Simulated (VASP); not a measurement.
# W4C in VASP: notebook

Runs on W4C. Level: PBEsol. Tasks: single point.

All numbers are computed with VASP 6.6.1; they aren't measurements. Logs are shortened: lines on timing, memory, paths and dates and some standing lists are left out, and cuts for length are marked.

**1. The cell of the first run**

The cell holds a slab with vacuum, 5 atoms: a = 3.155 Å, b = 3.155 Å, c = 21.598 Å, α = 90.00°, β = 90.00°, γ = 90.00°.

**2. Single point, PBEsol, collinear spin**

The input, INCAR:

```
SYSTEM = W4C
ALGO = Normal
DIPOL = 0.5 0.5 0.335
EDIFF = 1E-6
ENCUT = 520
GGA = PS
IDIPOL = 3
ISIF = 2
ISMEAR = 0
ISPIN = 2
LASPH = .TRUE.
LCHARG = .FALSE.
LDIPOL = .TRUE.
LMAXMIX = 4
LORBIT = 11
LREAL = .FALSE.
LWAVE = .FALSE.
MAGMOM = 0 0 0 0 2
NBANDS = 42
NELM = 150
PREC = Accurate
SIGMA = 0.1
```

The input, KPOINTS:

```
k-points
0
G
  8 8 1
  0 0 0
```

The input, POSCAR:

```
W4C
1.0
    3.1545348002      0.0000000000      0.0000000000
    0.0000000000      3.1545348002      0.0000000000
    0.0000000000      0.0000000000     21.5976290709
W C
4 1
Direct
    0.5000000000      0.5000000000      0.1852055143
    0.0000000000      0.0000000000      0.2582351693
    0.5000000000      0.5000000000      0.3339290903
    0.0000000000      0.0000000000      0.3980820785
    0.0000000000      0.3333333333      0.4971670286
```

Potentials or basis: VASP PAW PBE potentials, release 64 (W_sv, C).

Command:

```
cat potpaw_PBE.64/W_sv/POTCAR potpaw_PBE.64/C/POTCAR > POTCAR
mpirun -np 1 vasp_std > vasp.out
```

OUTCAR:

```text
SYSTEM = W4C
   EDIFF = 1E-6
   ENCUT = 520
   GGA = PS
   ISIF = 2
   ISMEAR = 0
   ISPIN = 2
   LASPH = .TRUE.
   LORBIT = 11
   LREAL = .FALSE.
   NELM = 150
   PREC = Accurate

 ion  position               nearest neighbor table
   1  0.500  0.500  0.185-   2 2.73   2 2.73   2 2.73   2 2.73   3 3.21
   2  0.000  0.000  0.258-   1 2.73   1 2.73   1 2.73   1 2.73   3 2.77   3 2.77   3 2.77   3 2.77
                             4 3.02
   3  0.500  0.500  0.334-   4 2.63   4 2.63   4 2.63   4 2.63   2 2.77   2 2.77   2 2.77   2 2.77
                             1 3.21
   4  0.000  0.000  0.398-   5 2.38   3 2.63   3 2.63   3 2.63   3 2.63   2 3.02
   5  0.000  0.333  0.497-   4 2.38

  LATTYP: Found a simple tetragonal cell.
 ALAT       =     3.1545348002
 C/A-ratio  =     6.8465337804

  Lattice vectors:

 A1 = (   3.1545348002,   0.0000000000,   0.0000000000)
 A2 = (   0.0000000000,   3.1545348002,   0.0000000000)
 A3 = (   0.0000000000,   0.0000000000,  21.5976290709)

Analysis of symmetry for initial positions (statically):
=====================================================================
 Subroutine PRICEL returns:
 Original cell was already a primitive cell.

 Routine SETGRP: Setting up the symmetry group for a
 simple tetragonal supercell.

 Subroutine GETGRP returns: Found  2 space group operations
 (whereof  2 operations were pure point group operations)
 out of a pool of 16 trial point group operations.

The static configuration has the point symmetry C_1h.

Analysis of symmetry for dynamics (positions and initial velocities):
=====================================================================
 Subroutine PRICEL returns:
 Original cell was already a primitive cell.

 Routine SETGRP: Setting up the symmetry group for a
 simple tetragonal supercell.

 Subroutine GETGRP returns: Found  2 space group operations
 (whereof  2 operations were pure point group operations)
 out of a pool of 16 trial point group operations.

The dynamic configuration has the point symmetry C_1h.

Analysis of structural, dynamic, and magnetic symmetry:
=====================================================================
 Subroutine PRICEL returns:
 Original cell was already a primitive cell.

 Routine SETGRP: Setting up the symmetry group for a
 simple tetragonal supercell.

 Subroutine GETGRP returns: Found  2 space group operations
 (whereof  2 operations were pure point group operations)
 out of a pool of 16 trial point group operations.

The overall configuration has the point symmetry C_1h.

 Subroutine INISYM returns: Found  2 space group operations
 (whereof  2 operations are pure point group operations),
 and found     1 'primitive' translations

----------------------------------------------------------------------------------------

                                     Primitive cell

  volume of cell :     214.9199

  direct lattice vectors                    reciprocal lattice vectors
     3.154534800  0.000000000  0.000000000     0.317003953  0.000000000  0.000000000
     0.000000000  3.154534800  0.000000000     0.000000000  0.317003953  0.000000000
     0.000000000  0.000000000 21.597629071     0.000000000  0.000000000  0.046301379

  length of vectors
     3.154534800  3.154534800 21.597629071     0.317003953  0.317003953  0.046301379

  position of ions in fractional coordinates (direct lattice)
     0.500000000  0.500000000  0.185205514
     0.000000000  0.000000000  0.258235169
     0.500000000  0.500000000  0.333929090
     0.000000000  0.000000000  0.398082079
     0.000000000  0.333333333  0.497167029

  ion indices of the primitive-cell ions
   primitive index   ion index
                 1           1
                 2           2
                 3           3
                 4           4
                 5           5

----------------------------------------------------------------------------------------

 KPOINTS: k-points

Automatic generation of k-mesh.
 Grid dimensions read from file:
 generate k-points for:    8    8    1

 Generating k-lattice:

  Cartesian coordinates                     Fractional coordinates (reciprocal lattice)
     0.039625494  0.000000000  0.000000000     0.125000000  0.000000000  0.000000000
     0.000000000  0.039625494  0.000000000     0.000000000  0.125000000  0.000000000
     0.000000000  0.000000000  0.046301379     0.000000000  0.000000000  1.000000000

  Length of vectors
     0.039625494  0.039625494  0.046301379

  Shift w.r.t. Gamma in fractional coordinates (k-lattice)
     0.000000000  0.000000000  0.000000000

 Subroutine IBZKPT returns following result:
 ===========================================

 Found     25 irreducible k-points:

 Following reciprocal coordinates:
            Coordinates               Weight
  0.000000  0.000000  0.000000      1.000000
  0.125000  0.000000  0.000000      2.000000
  0.000000  0.125000  0.000000      2.000000
  0.250000  0.000000  0.000000      2.000000
  0.000000  0.250000  0.000000      2.000000
  0.375000  0.000000  0.000000      2.000000
[... 16 lines left out ...]
  0.500000  0.375000  0.000000      2.000000
 -0.375000  0.500000  0.000000      2.000000
   k-points           NKPTS =     25   k-points in BZ     NKDIM =     25   number of bands    NBANDS=     42
   number of dos      NEDOS =    301   number of ions     NIONS =      5
   total plane-waves  NPLWV =  93312
   dimension x,y,z NGX =    24 NGY =   24 NGZ =  162
   dimension x,y,z NGXF=    48 NGYF=   48 NGZF=  324
   ions per type =               4   1
   NGX,Y,Z   is equivalent  to a cutoff of  12.65, 12.65, 12.47 a.u.
   NGXF,Y,Z  is equivalent  to a cutoff of  25.30, 25.30, 24.94 a.u.
 SYSTEM =  W4C
   PREC   = accura    normal or accurate (medium, high low for compatibility)
   ISTART =      0    job   : 0-new  1-cont  2-samecut
   ICHARG =      2    charge: 1-file 2-atom 10-const
   ISPIN  =      2    spin polarized calculation?
   LNONCOLLINEAR =      F non collinear calculations
   LSORBIT =      F    spin-orbit coupling
   LASPH  =      T    aspherical Exc in radial PAW
   ENCUT  =  520.0 eV  38.22 Ry    6.18 a.u.   5.87  5.87 40.16*2*pi/ulx,y,z
   NELM   =    150;   NELMIN=  2; NELMDL= -5     # of ELM steps
   EDIFF  = 0.1E-05   stopping-criterion for ELM
   LREAL  =      F    real-space projection
[... 7 lines left out ...]
   TEBEG  =    0.0;   TEEND  =   0.0 temperature during run
   PSTRESS=    0.0 pullay stress
   NELECT =      60.0000    total number of electrons
   NUPDOWN=      -1.0000    fix difference up-down
   EMIN   =  10.00;   EMAX   =-10.00  energy-range for DOS
   EFERMI =   0.00;   METHOD = LEGACY
   ISMEAR =     0;   SIGMA  =   0.10  broadening in eV -4-tet -1-fermi 0-gaus
   EFERMI_NEDOS =   21; number of points for ismear=-14 and -15
   IALGO  =     38    algorithm
   IMIX   =      4    mixing-type and parameters
     AMIX     =   0.40;   BMIX     =  1.00
     AMIX_MAG =   1.60;   BMIX_MAG =  1.00
  volume/ion in A,a.u.               =      42.98       290.07
  Fermi-wavevector in a.u.,A,eV,Ry     =   1.069957  2.021926 15.576059  1.144808
  Thomas-Fermi vector in A             =   2.205652
   LORBIT       =     11    0 simple, 1 ext, 2 COOP (PROOUT), +10 PAW based schemes
   GGA     = PS    functional components
   LHFCALC =     F    Hartree Fock is set to
   AEXX    =    0.0000 exact exchange contribution
   IVDW    =     0    specifies the selected vdW correction
   LEPSILON=     F    determine dielectric tensor
   LRPA    =     F    only Hartree local field effects (RPA)
 spin polarized calculation
 Gauss-broadening in eV      SIGMA  =   0.10
  energy-cutoff  :      520.00
  volume of cell :      214.92
 maximum number of plane-waves:      5864
   NGX = 11   NGY = 11   NGZ = 81

 dipolmoment           0.000000      0.000000     -0.060630 electrons x Angstroem

 number of electron      60.0000001 magnetization       0.7146925

 dipolmoment           0.000000      0.000000      0.133624 electrons x Angstroem

 Free energy of the ion-electron system (eV)
  ---------------------------------------------------
  ext. energy  EPLUGINS =         0.00000000
  ---------------------------------------------------
  free energy    TOTEN  =       -54.68633359 eV

  energy without entropy =      -54.65800090  energy(sigma->0) =      -54.67216724

 E-fermi :  -0.1514     XC(G=0):  -5.7094

 val. band max:       -0.1600782800   @ k =   0.3750   0.2500   0.0000
 cond. band min:      -0.1489469604   @ k =   0.0000   0.3750   0.0000
 fundamental gap:      0.0111313196
 Fermi energy:        -0.1513758305

 spin component 1

 k-point     1 :       0.0000    0.0000    0.0000
  band No.  band energies     occupation
      1     -73.9665      1.00000
      2     -73.8605      1.00000
      3     -73.7890      1.00000
      4     -73.6123      1.00000
      5     -38.4409      1.00000
      6     -38.3452      1.00000
[... 34 lines left out ...]
     41       3.7654      0.00000
     42       3.9100      0.00000

 k-point     2 :       0.1250    0.0000    0.0000
  band No.  band energies     occupation
      1     -73.9599      1.00000
      2     -73.8579      1.00000
      3     -73.7862      1.00000
      4     -73.6190      1.00000
      5     -38.4910      1.00000
      6     -38.3919      1.00000
[... 34 lines left out ...]
     41       4.0539      0.00000
     42       4.2371      0.00000

 k-point     3 :       0.0000    0.1250    0.0000
  band No.  band energies     occupation
      1     -73.9599      1.00000
      2     -73.8579      1.00000
      3     -73.7862      1.00000
      4     -73.6190      1.00000
      5     -38.4919      1.00000
      6     -38.3925      1.00000
[... 897 lines left out ...]
      4     -73.6795      1.00000
      5     -38.6881      1.00000
      6     -38.6809      1.00000
[... 34 lines left out ...]
     41       4.1887      0.00000
     42       5.3740      0.00000

 k-point    24 :      -0.3750    0.5000    0.0000
  band No.  band energies     occupation
      1     -73.9034      1.00000
      2     -73.8557      1.00000
      3     -73.7218      1.00000
      4     -73.6795      1.00000
      5     -38.6921      1.00000
      6     -38.6781      1.00000
[... 34 lines left out ...]
     41       4.3861      0.00000
     42       5.0871      0.00000

 [... further k-points ...]

 spin component 2

 k-point     1 :       0.0000    0.0000    0.0000
  band No.  band energies     occupation
      1     -73.9539      1.00000
      2     -73.8501      1.00000
      3     -73.7901      1.00000
      4     -73.6143      1.00000
      5     -38.4242      1.00000
      6     -38.3411      1.00000
[... 34 lines left out ...]
     41       3.7778      0.00000
     42       3.9880      0.00000

 k-point     2 :       0.1250    0.0000    0.0000
  band No.  band energies     occupation
      1     -73.9470      1.00000
      2     -73.8478      1.00000
      3     -73.7873      1.00000
      4     -73.6212      1.00000
      5     -38.4782      1.00000
      6     -38.3866      1.00000
[... 34 lines left out ...]
     41       4.0867      0.00000
     42       4.2680      0.00000

 k-point     3 :       0.0000    0.1250    0.0000
  band No.  band energies     occupation
      1     -73.9470      1.00000
      2     -73.8478      1.00000
      3     -73.7873      1.00000
      4     -73.6212      1.00000
      5     -38.4799      1.00000
      6     -38.3865      1.00000
[... 897 lines left out ...]
      4     -73.6968      1.00000
      5     -38.6825      1.00000
      6     -38.6766      1.00000
[... 34 lines left out ...]
     41       4.2307      0.00000
     42       5.5383      0.00000

 k-point    24 :      -0.3750    0.5000    0.0000
  band No.  band energies     occupation
      1     -73.8782      1.00000
      2     -73.8597      1.00000
      3     -73.7060      1.00000
      4     -73.6968      1.00000
      5     -38.6879      1.00000
      6     -38.6729      1.00000
[... 34 lines left out ...]
     41       4.4278      0.00000
     42       5.2971      0.00000

 [... further k-points ...]

------------------------ aborting loop because EDIFF is reached ----------------------------------------

 vacuum level on the upper side and lower side of the slab       (xc-potential included)         1.047        -1.515

  FORCE on cell =-STRESS in cart. coord.  units (eV):
  Direction    XX          YY          ZZ          XY          YZ          ZX
  --------------------------------------------------------------------------------------
  -------------------------------------------------------------------------------------
  Total       -5.7396730     -9.0002699     -9.2209955      0.0000000     -1.4032316      0.0000000
  in kB      -42.7879038    -67.0948820    -68.7403392      0.0000000    -10.4607597      0.0000000
  external PRESSURE =     -59.5410417 kB  Pullay stress =       0.0000000 kB

 VOLUME and BASIS-vectors are now :
 -----------------------------------------------------------------------------
  energy-cutoff  :      520.00
  volume of cell :      214.92
      direct lattice vectors                 reciprocal lattice vectors
     3.154534800  0.000000000  0.000000000     0.317003953  0.000000000  0.000000000
     0.000000000  3.154534800  0.000000000     0.000000000  0.317003953  0.000000000
     0.000000000  0.000000000 21.597629071     0.000000000  0.000000000  0.046301379

 POSITION                                       TOTAL-FORCE (eV/Angst)
 -----------------------------------------------------------------------------------
      1.57727      1.57727      4.00000         0.000000      0.014529      2.104688
      0.00000      0.00000      5.57727         0.000000      0.044408     -2.211669
      1.57727      1.57727      7.21208         0.000000     -0.130923     -0.995621
      0.00000      0.00000      8.59763         0.000000      0.718484      4.638907
      0.00000      1.05151     10.73763         0.000000     -0.646498     -3.536304
 -----------------------------------------------------------------------------------
    total drift:                                0.000000      0.000081     -0.000706

  FREE ENERGIE OF THE ION-ELECTRON SYSTEM (eV)
  ---------------------------------------------------
  free  energy   TOTEN  =       -54.6863335883 eV

  energy  without entropy=      -54.6580008990  energy(sigma->0) =      -54.67216724

 vacuum level on the upper side and lower side of the slab         6.298         3.779

 total charge

# of ion       s       p       d       tot
------------------------------------------
    1        2.394   6.140   3.353  11.888
    2        2.413   6.318   3.346  12.077
    3        2.430   6.335   3.456  12.221
    4        2.400   6.238   3.379  12.018
    5        1.015   0.963   0.000   1.978
--------------------------------------------------
tot         10.652  25.995  13.535  50.181

 magnetization (x)

# of ion       s       p       d       tot
------------------------------------------
    1        0.002   0.000   0.055   0.057
    2        0.000   0.002  -0.010  -0.008
    3        0.002   0.003   0.033   0.037
    4       -0.001   0.019  -0.050  -0.031
    5        0.024   0.297   0.000   0.321
--------------------------------------------------
tot          0.027   0.321   0.028   0.376
```

It took 7.4 min on 1 thread of Intel Xeon 6975P-C (Granite Rapids), shared host; peak memory 0.57 GiB.

What came out:

| Property | Result |
| --- | --- |
| Free energy | -54.6863 eV |
| Largest force | 4.694 eV/Å |
| Net moment | 0.71 μB per cell |
| Site moments | W +0.06, -0.01, +0.04, -0.03; C +0.32 μB |
| Valence electrons inside the program's atomic spheres | W 11.89, 12.08, 12.22, 12.02; C 1.98 |

Forces in eV/Å, atoms in the order of the input:
```
W    0.000  0.015  2.105
W    0.000  0.044 -2.212
W    0.000 -0.131 -0.996
W    0.000  0.718  4.639
C    0.000 -0.646 -3.536
```

Caveat: a moment this small can come from the mesh or the smearing; the PAW data sets were made with another functional, which shifts forces and pressure a little; spin-orbit coupling is left out, which moves the levels of the heavy elements.

(Part 1 of 2 ends here.)
